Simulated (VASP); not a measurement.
# Hf5H2 (I4/mmm) in VASP: notebook

Runs on Hf5H2. Level: PBE. Tasks: single point.

Program: VASP 6.6.1. These are calculated values, not measurements. Logs are shortened: lines on timing, memory, paths and dates and some standing lists are left out, and cuts for length are marked.

## Step 1: The cell of the first run

Symmetry: I4/mmm, No. 139, tetragonal system. Conventional cell: a = 7.344 Å, b = 7.344 Å, c = 4.635 Å, α = 90.00°, β = 90.00°, γ = 90.00°. Within 2.6 Å of Hf (site symmetry m2m) lie 2 H at 1.97 Å. Hf (site symmetry 4/mmm) has 16 Hf at 3.11 to 4.00 Å and 8 H at 3.85 Å within 4.1 Å. H (site symmetry -4m2) has 4 Hf at 1.97 Å and 2 H at 2.32 Å within 2.6 Å.

The cell was generated, and may not be a known phase.

## Step 2: Single point, PBE

The input, INCAR:

```
PREC = Accurate
ENCUT = 520
EDIFF = 1E-7
ISMEAR = 0
SIGMA = 0.2
LREAL = False
LASPH = True
NELM = 100
ALGO = Normal
ISIF = 2
LWAVE = False
LCHARG = False
GGA = PE
NBANDS = 35
```

The input, KPOINTS:

```
Automatic mesh
0
Gamma
  4 4 4
```

The input, POSCAR:

```
Hf5H2
1.0
   -3.6719415450      3.6719415450      2.3173920384
    3.6719415450     -3.6719415450      2.3173920384
    3.6719415450      3.6719415450     -2.3173920384
Hf H
5 2
Direct
    0.5000000000      0.2176167052      0.7176167052
    0.5000000000      0.7823832948      0.2823832948
    0.2176167052      0.5000000000      0.7176167052
    0.7823832948      0.5000000000      0.2823832948
    0.0000000000      0.0000000000      0.0000000000
    0.7500000000      0.2500000000      0.5000000000
    0.2500000000      0.7500000000      0.5000000000
```

Potentials or basis: VASP PAW PBE potentials, release 64 (Hf_pv, H).

On the command line:

```sh
$ cat potpaw_PBE.64/Hf_pv/POTCAR potpaw_PBE.64/H/POTCAR > POTCAR
$ mpirun -np 1 vasp_std > vasp.out
```

OUTCAR:

```text
PREC = Accurate
   ENCUT = 520
   EDIFF = 1E-7
   ISMEAR = 0
   LREAL = False
   LASPH = True
   NELM = 100
   ISIF = 2
   GGA = PE

 ion  position               nearest neighbor table
   1  0.500  0.218  0.718-   6 1.97   7 1.97   4 2.93   3 2.93   5 3.11   5 3.11   2 3.20   4 3.24
                             3 3.24   3 3.24   4 3.24
   2  0.500  0.782  0.282-   6 1.97   7 1.97   4 2.93   3 2.93   5 3.11   5 3.11   1 3.20   4 3.24
                             3 3.24   4 3.24   3 3.24
   3  0.218  0.500  0.718-   6 1.97   7 1.97   2 2.93   1 2.93   5 3.11   5 3.11   4 3.20   1 3.24
                             2 3.24   1 3.24   2 3.24
   4  0.782  0.500  0.282-   6 1.97   7 1.97   2 2.93   1 2.93   5 3.11   5 3.11   3 3.20   2 3.24
                             1 3.24   2 3.24   1 3.24
   5  0.000  0.000  0.000-   1 3.11   3 3.11   4 3.11   2 3.11   4 3.11   2 3.11   1 3.11   3 3.11

   6  0.750  0.250  0.500-   1 1.97   2 1.97   3 1.97   4 1.97
   7  0.250  0.750  0.500-   1 1.97   2 1.97   3 1.97   4 1.97

  LATTYP: Found a body centered tetragonal cell.
 ALAT       =     7.3438830900
 C/A-ratio  =     0.6311080964

  Lattice vectors:

 A1 = (  -3.6719415450,   3.6719415450,   2.3173920384)
 A2 = (   3.6719415450,  -3.6719415450,   2.3173920384)
 A3 = (   3.6719415450,   3.6719415450,  -2.3173920384)

Analysis of symmetry for initial positions (statically):
=====================================================================
 Subroutine PRICEL returns:
 Original cell was already a primitive cell.

 Routine SETGRP: Setting up the symmetry group for a
 body centered tetragonal supercell.

 Subroutine GETGRP returns: Found 16 space group operations
 (whereof 16 operations were pure point group operations)
 out of a pool of 16 trial point group operations.

The static configuration has the point symmetry D_4h.

Analysis of symmetry for dynamics (positions and initial velocities):
=====================================================================
 Subroutine PRICEL returns:
 Original cell was already a primitive cell.

 Routine SETGRP: Setting up the symmetry group for a
 body centered tetragonal supercell.

 Subroutine GETGRP returns: Found 16 space group operations
 (whereof 16 operations were pure point group operations)
 out of a pool of 16 trial point group operations.

The dynamic configuration has the point symmetry D_4h.

 Subroutine INISYM returns: Found 16 space group operations
 (whereof 16 operations are pure point group operations),
 and found     1 'primitive' translations

----------------------------------------------------------------------------------------

                                     Primitive cell

  volume of cell :     124.9830

  direct lattice vectors                    reciprocal lattice vectors
    -3.671941545  3.671941545  2.317392038     0.000000000  0.136167745  0.215759782
     3.671941545 -3.671941545  2.317392038     0.136167745  0.000000000  0.215759782
     3.671941545  3.671941545 -2.317392038     0.136167745  0.136167745  0.000000000

  length of vectors
     5.686529282  5.686529282  5.686529282     0.255135137  0.255135137  0.192570272

  position of ions in fractional coordinates (direct lattice)
     0.500000000  0.217616705  0.717616705
     0.500000000  0.782383295  0.282383295
     0.217616705  0.500000000  0.717616705
     0.782383295  0.500000000  0.282383295
     0.000000000  0.000000000  0.000000000
     0.750000000  0.250000000  0.500000000
     0.250000000  0.750000000  0.500000000

  ion indices of the primitive-cell ions
   primitive index   ion index
                 1           1
                 2           2
                 3           3
                 4           4
                 5           5
                 6           6
                 7           7

----------------------------------------------------------------------------------------

 KPOINTS: Automatic mesh

Automatic generation of k-mesh.
 Grid dimensions read from file:
 generate k-points for:    4    4    4

 Generating k-lattice:

  Cartesian coordinates                     Fractional coordinates (reciprocal lattice)
     0.000000000  0.034041936  0.053939945     0.250000000 -0.000000000  0.000000000
     0.034041936  0.000000000  0.053939945    -0.000000000  0.250000000  0.000000000
     0.034041936  0.034041936  0.000000000     0.000000000  0.000000000  0.250000000

  Length of vectors
     0.063783784  0.063783784  0.048142568

  Shift w.r.t. Gamma in fractional coordinates (k-lattice)
     0.000000000  0.000000000  0.000000000

 Subroutine IBZKPT returns following result:
 ===========================================

 Found     13 irreducible k-points:

 Following reciprocal coordinates:
            Coordinates               Weight
  0.000000  0.000000  0.000000      1.000000
  0.250000  0.000000  0.000000      8.000000
  0.500000  0.000000  0.000000      4.000000
  0.250000  0.250000  0.000000      8.000000
  0.500000  0.250000  0.000000     16.000000
 -0.250000  0.250000  0.000000      4.000000
  0.500000  0.500000  0.000000      2.000000
  0.250000  0.250000  0.250000      2.000000
 -0.250000  0.250000  0.250000      4.000000
  0.500000  0.500000  0.250000      4.000000
 -0.250000  0.500000  0.250000      8.000000
 -0.250000 -0.250000  0.250000      2.000000
  0.500000  0.500000  0.500000      1.000000
   k-points           NKPTS =     13   k-points in BZ     NKDIM =     13   number of bands    NBANDS=     35
   number of dos      NEDOS =    301   number of ions     NIONS =      7
   total plane-waves  NPLWV =  74088
   dimension x,y,z NGX =    42 NGY =   42 NGZ =   42
   dimension x,y,z NGXF=    84 NGYF=   84 NGZF=   84
   ions per type =               5   2
   NGX,Y,Z   is equivalent  to a cutoff of  12.28, 12.28, 12.28 a.u.
   NGXF,Y,Z  is equivalent  to a cutoff of  24.56, 24.56, 24.56 a.u.
 SYSTEM =  unknown system
   PREC   = accura    normal or accurate (medium, high low for compatibility)
   ISTART =      0    job   : 0-new  1-cont  2-samecut
   ICHARG =      2    charge: 1-file 2-atom 10-const
   ISPIN  =      1    spin polarized calculation?
   LNONCOLLINEAR =      F non collinear calculations
   LSORBIT =      F    spin-orbit coupling
   LASPH  =      T    aspherical Exc in radial PAW
   ENCUT  =  520.0 eV  38.22 Ry    6.18 a.u.  10.57 10.57 10.57*2*pi/ulx,y,z
   NELM   =    100;   NELMIN=  2; NELMDL= -5     # of ELM steps
   EDIFF  = 0.1E-06   stopping-criterion for ELM
   LREAL  =      F    real-space projection
   EDIFFG = 0.1E-05   stopping-criterion for IOM
   NSW    =      0    number of steps for IOM
   IBRION =     -1    ionic relax: 0-MD 1-quasi-New 2-CG
   NFREE  =      0    steps in history (QN), initial steepest desc. (CG)
   ISIF   =      2    stress and relaxation
   ISYM   =      2    0-nonsym 1-usesym 2-fastsym
   POTIM  = 0.5000    time-step for ionic-motion
   TEBEG  =    0.0;   TEEND  =   0.0 temperature during run
   PSTRESS=    0.0 pullay stress
   NELECT =      52.0000    total number of electrons
   NUPDOWN=      -1.0000    fix difference up-down
   EMIN   =  10.00;   EMAX   =-10.00  energy-range for DOS
   EFERMI =   0.00;   METHOD = LEGACY
   ISMEAR =     0;   SIGMA  =   0.20  broadening in eV -4-tet -1-fermi 0-gaus
   EFERMI_NEDOS =   21; number of points for ismear=-14 and -15
   IALGO  =     38    algorithm
   IMIX   =      4    mixing-type and parameters
     AMIX     =   0.40;   BMIX     =  1.00
     AMIX_MAG =   1.60;   BMIX_MAG =  1.00
  volume/ion in A,a.u.               =      17.85       120.49
  Fermi-wavevector in a.u.,A,eV,Ry     =   1.222153  2.309534 20.322453  1.493658
  Thomas-Fermi vector in A             =   2.357310
   LORBIT       =      0    0 simple, 1 ext, 2 COOP (PROOUT), +10 PAW based schemes
   GGA     = PE    functional components
   LHFCALC =     F    Hartree Fock is set to
   AEXX    =    0.0000 exact exchange contribution
   IVDW    =     0    specifies the selected vdW correction
   LEPSILON=     F    determine dielectric tensor
   LRPA    =     F    only Hartree local field effects (RPA)
 non-spin polarized calculation
 Gauss-broadening in eV      SIGMA  =   0.20
  energy-cutoff  :      520.00
  volume of cell :      124.98
 maximum number of plane-waves:      3386
   NGX = 21   NGY = 21   NGZ = 21

 number of electron      52.0000004 magnetization

 Free energy of the ion-electron system (eV)
  ---------------------------------------------------
  ext. energy  EPLUGINS =         0.00000000
  ---------------------------------------------------
  free energy    TOTEN  =       -55.56328934 eV

  energy without entropy =      -55.45909456  energy(sigma->0) =      -55.51119195

 E-fermi :   4.2636     XC(G=0): -10.9051

 val. band max:        4.2331396583   @ k =  -0.2500   0.2500   0.2500
 cond. band min:       4.3734014685   @ k =   0.5000   0.5000   0.0000
 fundamental gap:      0.1402618102
 Fermi energy:         4.2636182118

 k-point     1 :       0.0000    0.0000    0.0000
  band No.  band energies     occupation
      1     -26.9966      2.00000
      2     -26.8051      2.00000
      3     -26.7115      2.00000
      4     -26.7115      2.00000
      5     -26.6414      2.00000
      6     -26.5075      2.00000
[... 27 lines left out ...]
     34       6.1405      0.00000
     35       7.3059      0.00000

 k-point     2 :       0.2500    0.0000    0.0000
  band No.  band energies     occupation
      1     -26.9900      2.00000
      2     -26.7748      2.00000
      3     -26.7426      2.00000
      4     -26.6826      2.00000
      5     -26.6621      2.00000
      6     -26.5387      2.00000
[... 27 lines left out ...]
     34       6.5538      0.00000
     35       6.8793      0.00000

 k-point     3 :       0.5000    0.0000    0.0000
  band No.  band energies     occupation
      1     -26.9144      2.00000
      2     -26.8255      2.00000
      3     -26.7727      2.00000
      4     -26.6297      2.00000
      5     -26.6276      2.00000
      6     -26.5834      2.00000
[... 27 lines left out ...]
     34       6.4189      0.00000
     35       6.9143      0.00000

 k-point     4 :       0.2500    0.2500    0.0000
  band No.  band energies     occupation
      1     -26.9391      2.00000
      2     -26.7765      2.00000
      3     -26.7651      2.00000
      4     -26.6706      2.00000
      5     -26.6478      2.00000
      6     -26.5537      2.00000
[... 27 lines left out ...]
     34       6.1256      0.00000
     35       6.9901      0.00000

 k-point     5 :       0.5000    0.2500    0.0000
  band No.  band energies     occupation
      1     -26.8762      2.00000
      2     -26.8098      2.00000
      3     -26.7618      2.00000
      4     -26.6963      2.00000
      5     -26.6095      2.00000
      6     -26.5245      2.00000
[... 220 lines left out ...]
 k-point    11 :      -0.2500    0.5000    0.2500
  band No.  band energies     occupation
      1     -26.8543      2.00000
      2     -26.7499      2.00000
      3     -26.7169      2.00000
      4     -26.7031      2.00000
      5     -26.6308      2.00000
      6     -26.5615      2.00000
[... 27 lines left out ...]
     34       7.0145      0.00000
     35       7.3767      0.00000

 k-point    12 :      -0.2500   -0.2500    0.2500
  band No.  band energies     occupation
      1     -26.9990      2.00000
      2     -26.7199      2.00000
      3     -26.7199      2.00000
      4     -26.7113      2.00000
      5     -26.6115      2.00000
      6     -26.5208      2.00000
[... 27 lines left out ...]
     34       6.6170      0.00000
     35       6.6197      0.00000

 k-point    13 :       0.5000    0.5000    0.5000
  band No.  band energies     occupation
      1     -26.8138      2.00000
      2     -26.7507      2.00000
      3     -26.6296      2.00000
      4     -26.6296      2.00000
      5     -26.6170      2.00000
      6     -26.5501      2.00000
[... 27 lines left out ...]
     34       6.8734      0.00000
     35       7.1303      0.00000

------------------------ aborting loop because EDIFF is reached ----------------------------------------

  FORCE on cell =-STRESS in cart. coord.  units (eV):
  Direction    XX          YY          ZZ          XY          YZ          ZX
  --------------------------------------------------------------------------------------
  -------------------------------------------------------------------------------------
  Total       -0.0467938     -0.0467938     -0.5331200      0.0000000      0.0000000      0.0000000
  in kB       -0.5998567     -0.5998567     -6.8341507      0.0000000      0.0000000      0.0000000
  external PRESSURE =      -2.6779547 kB  Pullay stress =       0.0000000 kB

 VOLUME and BASIS-vectors are now :
 -----------------------------------------------------------------------------
  energy-cutoff  :      520.00
  volume of cell :      124.98
      direct lattice vectors                 reciprocal lattice vectors
    -3.671941545  3.671941545  2.317392038     0.000000000  0.136167745  0.215759782
     3.671941545 -3.671941545  2.317392038     0.136167745  0.000000000  0.215759782
     3.671941545  3.671941545 -2.317392038     0.136167745  0.136167745  0.000000000

 POSITION                                       TOTAL-FORCE (eV/Angst)
 -----------------------------------------------------------------------------------
      1.59815      3.67194      0.00000        -0.016637      0.000000     -0.000000
      2.07379      0.00000      2.31739         0.016637      0.000000     -0.000000
      3.67194      1.59815      0.00000        -0.000000     -0.016637     -0.000000
      0.00000      2.07379      2.31739        -0.000000      0.016637     -0.000000
      0.00000      0.00000      0.00000        -0.000000      0.000000     -0.000000
     -0.00000      3.67194      1.15870        -0.000000      0.000000      0.000000
      3.67194     -0.00000      1.15870        -0.000000      0.000000     -0.000000
 -----------------------------------------------------------------------------------
    total drift:                               -0.000000      0.000000      0.000000

  FREE ENERGIE OF THE ION-ELECTRON SYSTEM (eV)
  ---------------------------------------------------
  free  energy   TOTEN  =       -55.5632893359 eV

  energy  without entropy=      -55.4590945604  energy(sigma->0) =      -55.51119195
```

It took 76 s on 1 thread of Intel Xeon Platinum 8124M at 3.00GHz (Skylake/Cascade Lake), shared host; peak memory 0.27 GiB.

Results:

```
Free energy            : -55.5633 eV
Pressure               : -0.3 GPa
Largest force          : 0.017 eV/Å
Band gap on the k mesh : zero (bands 26 and 27 overlap by 0.79 eV)
```

Forces in eV/Å, atoms in the order of the input:
```
Hf  -0.017  0.000  0.000
Hf   0.017  0.000  0.000
Hf   0.000 -0.017  0.000
Hf   0.000  0.017  0.000
Hf   0.000  0.000  0.000
H    0.000  0.000  0.000
H    0.000  0.000  0.000
```

Stress tensor (GPa, compression positive):
```
-0.06  0.00  0.00
 0.00 -0.06  0.00
 0.00  0.00 -0.68
```

Caveat: the k points lie up to 0.40 Å⁻¹ apart, too coarse for converged energies and pressures of a metal; spin-orbit coupling is left out, which moves the levels of the heavy elements.

[end of part 1 of 2]

The gap in the log of VASP goes by the Fermi energy; the results here count the filled bands.